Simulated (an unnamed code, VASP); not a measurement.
**One calculation of SnO2, two programs**

```
CELL_PARAMETERS angstrom
-1.91091 1.91091 4.61142
1.91091 -1.91091 4.61142
1.91091 1.91091 -4.61142
ATOMIC_POSITIONS crystal
Sn 0.75000 0.25000 0.50000
Sn 0.00000 0.00000 0.00000
O 0.78288 0.78288 0.00000
O 0.96712 0.46712 0.50000
O 0.21712 0.21712 0.00000
O 0.53288 0.03288 0.50000
```

Alike in both runs: functional LDA; k mesh 10 × 10 × 10; occupations gaussian, width 0.05 eV; no spin polarisation.

The unnamed code relaxed the structure, and its values are those at the end. VASP's run is a single point on that final structure, the one shown.

```csv
,VASP,unnamed code
version,VASP 6.6.1,unnamed code
potentials or method,"VASP PAW LDA potentials, release 64 (Sn_d, O)","scalar-relativistic, plane waves, PAW"
plane-wave cutoff (eV),520,520
valence electrons in the cell,52,52
```

The unnamed code gave:

| Quantity | Value |
| --- | --- |
| gap on the k mesh at the Fermi level (eV) | 3.20 |
| least direct gap on the mesh (eV) | 4.13 |
| rms of the force components (eV/Å) | 0.002 |

Problem. Which values does VASP return?

Solution. gap on the k mesh at the Fermi level (eV): 3.22; least direct gap on the mesh (eV): 4.17; rms of the force components (eV/Å): 0.033.

The unnamed code warns that its potentials were made for another functional, while VASP's fit it. LDA's correlation is that of Perdew and Zunger in VASP and of Perdew and Wang (1992) in the unnamed code. The unnamed code's warnings: stress scf threshold loose.

Time and hardware:

- unnamed code: 44 s of wall time on 2 threads of an Arm Neoverse V1, started by `dft run input.yaml --threads 2 --pin off --max-ram 4096MiB --backend cpu --events-out ev --progress --plain --runs-dir out`.

Each run was timed once on a host shared with other jobs, which can slow it. The unnamed code's time covers its whole relaxation, of 5 steps. The unnamed code was a development build.
